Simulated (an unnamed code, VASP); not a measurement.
## Two plane-wave programs on GaP

```
Ga P
1.0
     0.02109    2.71934    2.69825
     2.71934    0.02109    2.69825
     2.74043    2.74043    0.00000
Ga P
1 1
Direct
  0.00110 0.00110 0.99890
  0.24890 0.24890 0.25110
```

Alike in both runs: task single point; functional r2SCAN; k mesh 8 × 8 × 8; no spin polarisation.

|  | VASP | unnamed code |
| --- | --- | --- |
| version | VASP 6.6.1 | unnamed code |
| potentials or method | VASP PAW PBE potentials, release 64 (Ga_d, P), cutoff 550 eV | scalar-relativistic, plane waves, PAW |
| occupations | gaussian, width 0.01 eV | fixed |
| valence electrons in the cell | 18 | 18 |

```tsv
	VASP	unnamed code	unnamed code less VASP
gap on the k mesh at the Fermi level (eV)	1.73	1.72	-0.005
least direct gap on the mesh (eV)	2.41	2.43	+0.022
pressure (GPa)	1.3	1.3	+0.05
traceless stress, the component that is largest in VASP (GPa)	-1.16	-1.14	+0.018
```

VASP's potentials were made for PBE, not for r2SCAN.

Run times:

|  | VASP | unnamed code |
| --- | --- | --- |
| wall time | not given | 3.5 s |
| run on | 1 core | 4 threads |
| processor | Intel Xeon Platinum 8559C (Emerald Rapids) | AMD EPYC 7R13 (Zen 3) |
| launch command | `mpirun -np 1 vasp_std > vasp.out` | `dft run input.yaml --threads 4 --pin off --max-ram 8192MiB --backend cpu --events-out ev --progress --plain --runs-dir out` |

Each run was timed once on a shared host, so it is rough. A run may also have computed things that aren't shown. The unnamed code was a development build. These times show the scale of the cost.
